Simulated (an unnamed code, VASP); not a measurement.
# Mn: VASP beside the unnamed code

The input INCAR:

```
SYSTEM = Mn
  ALGO = Normal
  EDIFF = 1E-6
  ENCUT = 520
  GGA = PE
  ISIF = 2
  ISMEAR = -1
  ISPIN = 2
  LASPH = .TRUE.
  LCHARG = .FALSE.
  LMAXMIX = 4
  LORBIT = 11
  LREAL = .FALSE.
  LWAVE = .FALSE.
  MAGMOM = -0.785 -0.785
  NBANDS = 24
  NELM = 150
  PREC = Accurate
  SIGMA = 0.05
```

File KPOINTS:

```
k-points
0
G
  13 13 13
  0 0 0
```

File POSCAR:

```
Mn
1.0
    2.8195789514      0.0000000000      0.0000000000
    0.0000000000      2.8195789514      0.0000000000
    0.0000000000      0.0000000000      2.8195789514
Mn
2
Direct
    0.0000000000      0.0000000000      0.0000000000
    0.5000000000      0.5000000000      0.5000000000
```

Input for the unnamed code:

```yaml
crystal:
  lattice:
    - [2.8195789514, 0.0, 0.0]
    - [0.0, 2.8195789514, 0.0]
    - [0.0, 0.0, 2.8195789514]
  atoms:
    - { symbol: Mn, position: [0.0, 0.0, 0.0], spin: -0.785 }
    - { symbol: Mn, position: [0.5, 0.5, 0.5], spin: -0.785 }
hamiltonian:
  xc: pbe
  pseudopotentials:
    kind: paw
    paw:
      Mn: "pseudopotentials/Mn.paw"
basis:
  ecutwfc: 420
  fft_grid_basis: typed
kpoints:
  mp_grid: { grid: [13, 13, 13], shift: [0, 0, 0] }
magnetization:
  spin_polarized: true
scf:
  occupations: { method: fermi_dirac, width: 0.05 }
  lower_state_search: "off"
output:
  stress: true
```

Alike in both runs: task single point; functional PBE; k mesh 13 × 13 × 13; occupations fermi-dirac, width 0.05 eV; collinear spin.

```csv
,VASP,unnamed code
version,VASP 6.6.1,unnamed code
potentials or method,"VASP PAW PBE potentials, release 64 (Mn_pv)","plane waves (420 eV) with PAW, scalar-relativistic"
plane-wave cutoff (eV),520,420
valence electrons in the cell,26,30
```

|  | VASP | unnamed code | unnamed code less VASP |
| --- | --- | --- | --- |
| pressure (GPa) | -5.5 | -5.6 | -0.06 |
| net moment per atom (μB) | 0.93 | 0.92 | -0.012 |
| size of the moment on the site where the two differ most (μB) | 0.93 | 0.91 | -0.014 |

Site moments also hang on the region over which each program counts them. With one functional, cell and mesh, what is left measures potentials, basis and numerics. VASP's potentials hold 26 valence electrons a cell and the unnamed code's 30, so a difference there can come from the potentials and not from the codes.

Cost of the runs:

- unnamed code: 16 s of wall time on 1 thread of an Intel Xeon Platinum 8259CL (Skylake/Cascade Lake), started by `dft run input.yaml --threads 1 --pin off --max-ram 3584MiB --backend cpu --events-out ev --progress --plain --runs-dir out`.

Each run was timed once on a shared host, so it is rough. A run may also have computed things that aren't shown. The unnamed code was a development build.
